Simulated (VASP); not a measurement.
# HoS4 (P-3m1) in VASP: a series of runs

Runs on HoS4. Level: PBE. Tasks: single point, relaxation of cell and atoms.

Everything below comes from runs of VASP 6.6.1. Logs are shortened: lines on timing, memory, paths and dates and some standing lists are left out, and cuts for length are marked.

### Step 1. The cell of the first run

It takes space group P-3m1 (No. 164, trigonal). Conventional cell: a = 4.257 Å, b = 4.257 Å, c = 7.720 Å, α = 90.00°, β = 90.00°, γ = 120.00°. Ho (site symmetry -3m) has 2 S at 2.45 Å within 3.2 Å. Within 3.2 Å of S (site symmetry 3m) lie 1 Ho at 2.45 Å and 4 S at 2.51 to 2.83 Å. Within 3.4 Å of S (site symmetry 3m) lie 9 S at 2.51 to 3.37 Å.

The cell was generated, and may not be a known phase.

### Step 2. Single point, PBE

File INCAR:

```
SYSTEM = HoS4
PREC = Accurate
ENCUT = 500
EDIFF = 1E-6
ISMEAR = 0
SIGMA = 0.1
LREAL = .FALSE.
LASPH = .TRUE.
NELM = 200
ALGO = Normal
ISIF = 2
LWAVE = .FALSE.
LCHARG = .FALSE.
GGA = PE
NBANDS = 24
GGA_COMPAT = .FALSE.
LMAXMIX = 6
```

File KPOINTS:

```
regular mesh
0
G
  6 6 2
  0 0 0
```

File POSCAR:

```
HoS4
1.0
    4.2565622000      0.0000000000      0.0000000000
   -2.1282811000      3.6862910000      0.0000000000
    0.0000000000      0.0000000000      7.7202796700
Ho S
1 4
Direct
    0.0000000000      0.0000000000      0.5000000000
    0.0000000000      0.0000000000      0.8170114400
    0.0000000000      0.0000000000      0.1829885600
    0.3333333300      0.6666666700      0.1164265400
    0.6666666700      0.3333333300      0.8835734600
```

Potentials or basis: VASP PAW PBE potentials, release 64 (Ho_3, S), 4f in core.

On the command line:

```console
> cat potpaw_PBE.64/Ho_3/POTCAR potpaw_PBE.64/S/POTCAR > POTCAR
> mpirun -np 1 vasp_std > vasp.out
```

OUTCAR:

```text
SYSTEM = HoS4
   PREC = Accurate
   ENCUT = 500
   EDIFF = 1E-6
   ISMEAR = 0
   LREAL = .FALSE.
   LASPH = .TRUE.
   NELM = 200
   ISIF = 2
   GGA = PE

 ion  position               nearest neighbor table
   1  0.000  0.000  0.500-   2 2.45   3 2.45
   2  0.000  0.000  0.817-   1 2.45   5 2.51   5 2.51   5 2.51
   3  0.000  0.000  0.183-   1 2.45   4 2.51   4 2.51   4 2.51
   4  0.333  0.667  0.116-   3 2.51   3 2.51   3 2.51
   5  0.667  0.333  0.884-   2 2.51   2 2.51   2 2.51

  LATTYP: Found a hexagonal cell.
 ALAT       =     4.2565622000
 C/A-ratio  =     1.8137358994

  Lattice vectors:

 A1 = (   4.2565622000,   0.0000000000,   0.0000000000)
 A2 = (  -2.1282811000,   3.6862910000,   0.0000000000)
 A3 = (   0.0000000000,   0.0000000000,   7.7202796700)

Analysis of symmetry for initial positions (statically):
=====================================================================
 Subroutine PRICEL returns:
 Original cell was already a primitive cell.

 Routine SETGRP: Setting up the symmetry group for a
 hexagonal supercell.

 Subroutine GETGRP returns: Found 12 space group operations
 (whereof 12 operations were pure point group operations)
 out of a pool of 24 trial point group operations.

The static configuration has the point symmetry D_3d.

Analysis of symmetry for dynamics (positions and initial velocities):
=====================================================================
 Subroutine PRICEL returns:
 Original cell was already a primitive cell.

 Routine SETGRP: Setting up the symmetry group for a
 hexagonal supercell.

 Subroutine GETGRP returns: Found 12 space group operations
 (whereof 12 operations were pure point group operations)
 out of a pool of 24 trial point group operations.

The dynamic configuration has the point symmetry D_3d.

 Subroutine INISYM returns: Found 12 space group operations
 (whereof 12 operations are pure point group operations),
 and found     1 'primitive' translations

----------------------------------------------------------------------------------------

                                     Primitive cell

  volume of cell :     121.1383

  direct lattice vectors                    reciprocal lattice vectors
     4.256562200  0.000000000  0.000000000     0.234931373  0.135637691  0.000000000
    -2.128281100  3.686291000  0.000000000     0.000000000  0.271275382  0.000000000
     0.000000000  0.000000000  7.720279670     0.000000000  0.000000000  0.129528986

  length of vectors
     4.256562200  4.256562202  7.720279670     0.271275382  0.271275382  0.129528986

  position of ions in fractional coordinates (direct lattice)
     0.000000000  0.000000000  0.500000000
     0.000000000  0.000000000  0.817011440
     0.000000000  0.000000000  0.182988560
     0.333333330  0.666666670  0.116426540
     0.666666670  0.333333330  0.883573460

  ion indices of the primitive-cell ions
   primitive index   ion index
                 1           1
                 2           2
                 3           3
                 4           4
                 5           5

----------------------------------------------------------------------------------------

 KPOINTS: regular mesh

Automatic generation of k-mesh.
 Grid dimensions read from file:
 generate k-points for:    6    6    2

 Generating k-lattice:

  Cartesian coordinates                     Fractional coordinates (reciprocal lattice)
     0.039155229  0.022606282  0.000000000     0.166666667 -0.000000000  0.000000000
     0.000000000  0.045212564  0.000000000     0.000000000  0.166666667  0.000000000
     0.000000000  0.000000000  0.064764493     0.000000000  0.000000000  0.500000000

  Length of vectors
     0.045212564  0.045212564  0.064764493

  Shift w.r.t. Gamma in fractional coordinates (k-lattice)
     0.000000000  0.000000000  0.000000000

 Subroutine IBZKPT returns following result:
 ===========================================

 Found     14 irreducible k-points:

 Following reciprocal coordinates:
            Coordinates               Weight
  0.000000  0.000000  0.000000      1.000000
  0.166667  0.000000  0.000000      6.000000
  0.333333  0.000000  0.000000      6.000000
  0.500000  0.000000  0.000000      3.000000
  0.166667  0.166667  0.000000      6.000000
  0.333333  0.166667  0.000000     12.000000
  0.333333  0.333333  0.000000      2.000000
  0.000000  0.000000  0.500000      1.000000
  0.166667  0.000000  0.500000      6.000000
  0.333333  0.000000  0.500000      6.000000
  0.500000  0.000000  0.500000      3.000000
  0.166667  0.166667  0.500000      6.000000
  0.333333  0.166667  0.500000     12.000000
  0.333333  0.333333  0.500000      2.000000
   k-points           NKPTS =     14   k-points in BZ     NKDIM =     14   number of bands    NBANDS=     24
   number of dos      NEDOS =    301   number of ions     NIONS =      5
   total plane-waves  NPLWV =  57344
   dimension x,y,z NGX =    32 NGY =   32 NGZ =   56
   dimension x,y,z NGXF=    64 NGYF=   64 NGZF=  112
   ions per type =               1   4
   NGX,Y,Z   is equivalent  to a cutoff of  12.50, 12.50, 12.06 a.u.
   NGXF,Y,Z  is equivalent  to a cutoff of  25.00, 25.00, 24.12 a.u.
 SYSTEM =  HoS4
   PREC   = accura    normal or accurate (medium, high low for compatibility)
   ISTART =      0    job   : 0-new  1-cont  2-samecut
   ICHARG =      2    charge: 1-file 2-atom 10-const
   ISPIN  =      1    spin polarized calculation?
   LNONCOLLINEAR =      F non collinear calculations
   LSORBIT =      F    spin-orbit coupling
   LASPH  =      T    aspherical Exc in radial PAW
   ENCUT  =  500.0 eV  36.75 Ry    6.06 a.u.   7.76  7.76 14.08*2*pi/ulx,y,z
   NELM   =    200;   NELMIN=  2; NELMDL= -5     # of ELM steps
   EDIFF  = 0.1E-05   stopping-criterion for ELM
   LREAL  =      F    real-space projection
   EDIFFG = 0.1E-04   stopping-criterion for IOM
   NSW    =      0    number of steps for IOM
   IBRION =     -1    ionic relax: 0-MD 1-quasi-New 2-CG
   NFREE  =      0    steps in history (QN), initial steepest desc. (CG)
   ISIF   =      2    stress and relaxation
   ISYM   =      2    0-nonsym 1-usesym 2-fastsym
   POTIM  = 0.5000    time-step for ionic-motion
   TEBEG  =    0.0;   TEEND  =   0.0 temperature during run
   PSTRESS=    0.0 pullay stress
   NELECT =      33.0000    total number of electrons
   NUPDOWN=      -1.0000    fix difference up-down
   EMIN   =  10.00;   EMAX   =-10.00  energy-range for DOS
   EFERMI =   0.00;   METHOD = LEGACY
   ISMEAR =     0;   SIGMA  =   0.10  broadening in eV -4-tet -1-fermi 0-gaus
   EFERMI_NEDOS =   21; number of points for ismear=-14 and -15
   IALGO  =     38    algorithm
   IMIX   =      4    mixing-type and parameters
     AMIX     =   0.40;   BMIX     =  1.00
     AMIX_MAG =   1.60;   BMIX_MAG =  1.00
  volume/ion in A,a.u.               =      24.23       163.50
  Fermi-wavevector in a.u.,A,eV,Ry     =   1.061253  2.005477 15.323670  1.126258
  Thomas-Fermi vector in A             =   2.196663
   LORBIT       =      0    0 simple, 1 ext, 2 COOP (PROOUT), +10 PAW based schemes
   GGA     = PE    functional components
   LHFCALC =     F    Hartree Fock is set to
   AEXX    =    0.0000 exact exchange contribution
   IVDW    =     0    specifies the selected vdW correction
   LEPSILON=     F    determine dielectric tensor
   LRPA    =     F    only Hartree local field effects (RPA)
 non-spin polarized calculation
 Gauss-broadening in eV      SIGMA  =   0.10
  energy-cutoff  :      500.00
  volume of cell :      121.14
 maximum number of plane-waves:      3120
 NGX is ok and might be reduce to    32
   NGX = 15   NGY = 15   NGZ = 29

 number of electron      33.0000001 magnetization

 Free energy of the ion-electron system (eV)
  ---------------------------------------------------
  ext. energy  EPLUGINS =         0.00000000
  ---------------------------------------------------
  free energy    TOTEN  =       -18.22494036 eV

  energy without entropy =      -18.19627602  energy(sigma->0) =      -18.21060819

 E-fermi :   4.1176     XC(G=0):  -9.2780

 val. band max:        4.1007015080   @ k =   0.0000   0.0000   0.5000
 cond. band min:       4.1521955084   @ k =   0.5000   0.0000   0.0000
 fundamental gap:      0.0514940004
 Fermi energy:         4.1175670762

 k-point     1 :       0.0000    0.0000    0.0000
  band No.  band energies     occupation
      1     -20.7253      2.00000
      2     -20.7253      2.00000
      3     -20.6435      2.00000
      4     -11.6604      2.00000
      5     -10.0703      2.00000
      6      -6.5819      2.00000
[... 16 lines left out ...]
     23       7.4861      0.00000
     24       7.4861      0.00000

 k-point     2 :       0.1667    0.0000    0.0000
  band No.  band energies     occupation
      1     -20.7411      2.00000
      2     -20.7293      2.00000
      3     -20.6411      2.00000
      4     -11.4407      2.00000
      5      -9.9083      2.00000
      6      -7.0155      2.00000
[... 16 lines left out ...]
     23       7.0904      0.00000
     24       7.4851      0.00000

 k-point     3 :       0.3333    0.0000    0.0000
  band No.  band energies     occupation
      1     -20.7723      2.00000
      2     -20.7372      2.00000
      3     -20.6361      2.00000
      4     -10.8173      2.00000
      5      -9.5166      2.00000
      6      -7.9817      2.00000
[... 16 lines left out ...]
     23       6.8407      0.00000
     24       7.7137      0.00000

 k-point     4 :       0.5000    0.0000    0.0000
  band No.  band energies     occupation
      1     -20.7878      2.00000
      2     -20.7411      2.00000
      3     -20.6337      2.00000
      4     -10.1492      2.00000
      5      -9.5551      2.00000
      6      -8.1742      2.00000
[... 16 lines left out ...]
     23       7.5092      0.00000
     24       7.7952      0.00000

 k-point     5 :       0.1667    0.1667    0.0000
  band No.  band energies     occupation
      1     -20.7616      2.00000
      2     -20.7381      2.00000
      3     -20.6374      2.00000
      4     -11.0160      2.00000
      5      -9.6109      2.00000
      6      -7.7128      2.00000
[... 16 lines left out ...]
     23       6.9296      0.00000
     24       7.4900      0.00000

 k-point     6 :       0.3333    0.1667    0.0000
  band No.  band energies     occupation
      1     -20.7800      2.00000
      2     -20.7491      2.00000
      3     -20.6337      2.00000
      4     -10.2623      2.00000
      5      -9.2840      2.00000
      6      -8.4974      2.00000
[... 16 lines left out ...]
     23       7.6156      0.00000
     24       7.8458      0.00000

 k-point     7 :       0.3333    0.3333    0.0000
  band No.  band energies     occupation
      1     -20.7694      2.00000
      2     -20.7694      2.00000
      3     -20.6324      2.00000
      4      -9.7029      2.00000
      5      -9.0473      2.00000
      6      -9.0473      2.00000
[... 16 lines left out ...]
     23       7.6434      0.00000
     24       7.6434      0.00000

 k-point     8 :       0.0000    0.0000    0.5000
  band No.  band energies     occupation
      1     -20.7253      2.00000
      2     -20.7253      2.00000
      3     -20.6442      2.00000
      4     -11.5111      2.00000
      5     -10.3373      2.00000
      6      -6.1817      2.00000
[... 16 lines left out ...]
     23       7.1622      0.00000
     24       7.1622      0.00000

 k-point     9 :       0.1667    0.0000    0.5000
  band No.  band energies     occupation
      1     -20.7411      2.00000
      2     -20.7293      2.00000
      3     -20.6417      2.00000
      4     -11.2901      2.00000
      5     -10.1717      2.00000
      6      -6.6972      2.00000
[... 16 lines left out ...]
     23       7.0617      0.00000
     24       7.2373      0.00000

 k-point    10 :       0.3333    0.0000    0.5000
  band No.  band energies     occupation
      1     -20.7723      2.00000
      2     -20.7372      2.00000
      3     -20.6367      2.00000
      4     -10.6565      2.00000
      5      -9.7527      2.00000
      6      -7.8734      2.00000
[... 16 lines left out ...]
     23       6.8171      0.00000
     24       7.5305      0.00000

 k-point    11 :       0.5000    0.0000    0.5000
  band No.  band energies     occupation
      1     -20.7878      2.00000
      2     -20.7411      2.00000
      3     -20.6342      2.00000
      4      -9.9126      2.00000
      5      -9.6635      2.00000
      6      -8.5663      2.00000
[... 16 lines left out ...]
     23       7.4826      0.00000
     24       7.6551      0.00000

 k-point    12 :       0.1667    0.1667    0.5000
  band No.  band energies     occupation
      1     -20.7616      2.00000
      2     -20.7381      2.00000
      3     -20.6379      2.00000
      4     -10.8599      2.00000
      5      -9.8660      2.00000
      6      -7.4641      2.00000
[... 16 lines left out ...]
     23       6.9306      0.00000
     24       7.4488      0.00000

 k-point    13 :       0.3333    0.1667    0.5000
  band No.  band energies     occupation
      1     -20.7800      2.00000
      2     -20.7491      2.00000
      3     -20.6342      2.00000
      4     -10.0740      2.00000
      5      -9.4455      2.00000
      6      -8.4833      2.00000
[... 16 lines left out ...]
     23       7.6224      0.00000
     24       7.6656      0.00000

 k-point    14 :       0.3333    0.3333    0.5000
  band No.  band energies     occupation
      1     -20.7694      2.00000
      2     -20.7694      2.00000
      3     -20.6329      2.00000
      4      -9.3544      2.00000
      5      -9.0484      2.00000
      6      -9.0484      2.00000
[... 16 lines left out ...]
     23       7.6345      0.00000
     24       7.6345      0.00000

------------------------ aborting loop because EDIFF is reached ----------------------------------------

  FORCE on cell =-STRESS in cart. coord.  units (eV):
  Direction    XX          YY          ZZ          XY          YZ          ZX
  --------------------------------------------------------------------------------------
  -------------------------------------------------------------------------------------
  Total       -0.8071313     -0.8071313      9.9020018      0.0000000      0.0000000      0.0000000
  in kB      -10.6751295    -10.6751295    130.9640058      0.0000000      0.0000000      0.0000000
  external PRESSURE =      36.5379156 kB  Pullay stress =       0.0000000 kB

 VOLUME and BASIS-vectors are now :
 -----------------------------------------------------------------------------
  energy-cutoff  :      500.00
  volume of cell :      121.14
      direct lattice vectors                 reciprocal lattice vectors
     4.256562200  0.000000000  0.000000000     0.234931373  0.135637691  0.000000000
    -2.128281100  3.686291000  0.000000000     0.000000000  0.271275382  0.000000000
     0.000000000  0.000000000  7.720279670     0.000000000  0.000000000  0.129528986

 POSITION                                       TOTAL-FORCE (eV/Angst)
 -----------------------------------------------------------------------------------
      0.00000      0.00000      3.86014        -0.000000      0.000000      0.000000
      0.00000      0.00000      6.30756        -0.000000      0.000000      1.296808
      0.00000      0.00000      1.41272        -0.000000     -0.000000     -1.296808
     -0.00000      2.45753      0.89885         0.000000      0.000000      0.417264
      2.12828      1.22876      6.82143        -0.000000     -0.000000     -0.417264
 -----------------------------------------------------------------------------------
    total drift:                               -0.000000     -0.000000      0.000000

  FREE ENERGIE OF THE ION-ELECTRON SYSTEM (eV)
  ---------------------------------------------------
  free  energy   TOTEN  =       -18.2249403600 eV

  energy  without entropy=      -18.1962760202  energy(sigma->0) =      -18.21060819
```

Run time: 31 s. Hardware: 1 thread of AMD EPYC 9R45 (Zen 5), shared host; peak memory 0.2 GiB.

Results:

| Property | Result |
| --- | --- |
| Free energy | -18.2249 eV |
| Pressure | 3.7 GPa |
| Largest force | 1.297 eV/Å |
| Band gap on the k mesh | zero (an odd number of electrons rules out a gap without spin polarisation) |

Forces on the atoms (eV/Å):
```
Ho   0.000  0.000  0.000
S    0.000  0.000  1.297
S    0.000  0.000 -1.297
S    0.000  0.000  0.417
S    0.000  0.000 -0.417
```

Stress tensor (GPa, compression positive):
```
-1.07  0.00  0.00
 0.00 -1.07  0.00
 0.00  0.00 13.10
```

Caveat: the k points lie up to 0.41 Å⁻¹ apart, too coarse for converged energies and pressures of a metal; spin-orbit coupling is left out, which moves the levels of the heavy elements; the 4f electrons are frozen in the core, so they carry no moment and show no levels; the run has no spin polarisation; forces of over 1 eV/Å act on the atoms, so gaps and moduli don't describe the material at rest. Spin polarisation is off, so any magnetic state and its effect on volume and gap are missing.

(Part 1 of 3 ends here.)

The gap in the log of VASP goes by the Fermi energy; the results here count the filled bands.